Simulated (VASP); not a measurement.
Here is a VASP 6.6.1 calculation.

Contents of INCAR:

```
SYSTEM = B5Pt
ALGO = Normal ; EDIFF = 1E-6
ENCUT = 570 ; GGA = PE
GGA_COMPAT = .False. ; ISIF = 2
ISMEAR = 0 ; LASPH = .True.
LCHARG = .False. ; LREAL = .False.
LWAVE = .False. ; NBANDS = 26
NELM = 120 ; PREC = Accurate
SIGMA = 0.1
```

KPOINTS

```
k-points
0
Gamma
  12 12 16
  0 0 0
```

File POSCAR:

```
B5Pt
1.0
    5.1410958864      0.0000000000      0.0000000000
   -2.5705479432      4.4523196409      0.0000000000
    0.0000000000      0.0000000000      2.3466697711
B Pt
5 1
Direct
    0.6666666667      0.3333333333      0.5000000000
    0.3754906520      0.0000000000      0.0000000000
    0.6245093480      0.6245093480      0.0000000000
    0.0000000000      0.3754906520      0.0000000000
    0.3333333333      0.6666666667      0.5000000000
    0.0000000000      0.0000000000      0.5000000000
```

Potentials or basis: VASP PAW PBE potentials, release 64 (B, Pt_sv_GW).

Launch:

```console
$ cat potpaw_PBE.64/B/POTCAR potpaw_PBE.64/Pt_sv_GW/POTCAR > POTCAR
$ mpirun -np 1 vasp_std > vasp.out
```

What does it give for the largest force?

0.004 eV/Å.

Predict the pressure.

-0.5 GPa.

Forces on the atoms (eV/Å):
```
B    0.000  0.000  0.000
B    0.004  0.000  0.000
B   -0.002 -0.003  0.000
B   -0.002  0.003  0.000
B    0.000  0.000  0.000
Pt   0.000  0.000  0.000
```

Caveat: an odd number of electrons without spin polarisation forces a metal; a magnetic or distorted state may lie lower.

Cost: the PBE single point behind this (6 atoms in its input) took 1.9 min of wall time on one MPI rank of Intel Xeon 6975P-C (Granite Rapids). The host was shared, so the time is rough.
